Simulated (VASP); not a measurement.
Wanted: the native input for a VASP 6.6.1 run.

- Task: single point
- Functional: PBEsol
- Potentials or basis: VASP PAW PBE potentials, release 64 (Ge_d)
- Cutoff: 410 eV
- k mesh: 12 × 12 × 1
- Occupations: gaussian, width 0.03 eV
- Spin: no spin polarisation
- Dipole correction: yes
- Further INCAR settings: ALGO = Normal; EDIFF = 1e-06; NBANDS = 21; NELMDL = -8

The structure of Ge lies in POSCAR:

```
Ge
1.0
    3.9740208740      0.0000000000      0.0000000000
   -1.9870104370      3.4416030320      0.0000000000
    0.0000000000      0.0000000000     16.6628560046
Ge
2
Direct
    0.3333333333      0.6666666667      0.4801097722
    0.6666666667      0.3333333333      0.5198902278
```

The input as run:

INCAR

```
PREC = Accurate
ENCUT = 410
EDIFF = 1E-6
ISMEAR = 0
SIGMA = 0.03
LREAL = F
LASPH = T
NELM = 120
ALGO = Normal
ISIF = 2
LWAVE = F
LCHARG = F
LDIPOL = T
IDIPOL = 3
DIPOL = 0.5 0.5 0.500
GGA = PS
NBANDS = 21
GGA_COMPAT = F
NELMDL = -8
```

KPOINTS

```
regular mesh
0
Gamma
  12 12 1
```

Potentials or basis: VASP PAW PBE potentials, release 64 (Ge_d).

Command:

```bash
$ cat potpaw_PBE.64/Ge_d/POTCAR > POTCAR
$ mpirun -np 1 vasp_std > vasp.out
```

It gave:

```json
{"Largest force": "0.009 eV/Å", "Band gap on the k mesh": "zero (filled and empty bands touch)"}
```

Caveat: the PAW data sets were made with another functional, which shifts forces and pressure a little.

Run time: 120 s on 1 thread of Intel Xeon 8481C, with other jobs on the host, peak memory 0.28 GiB.
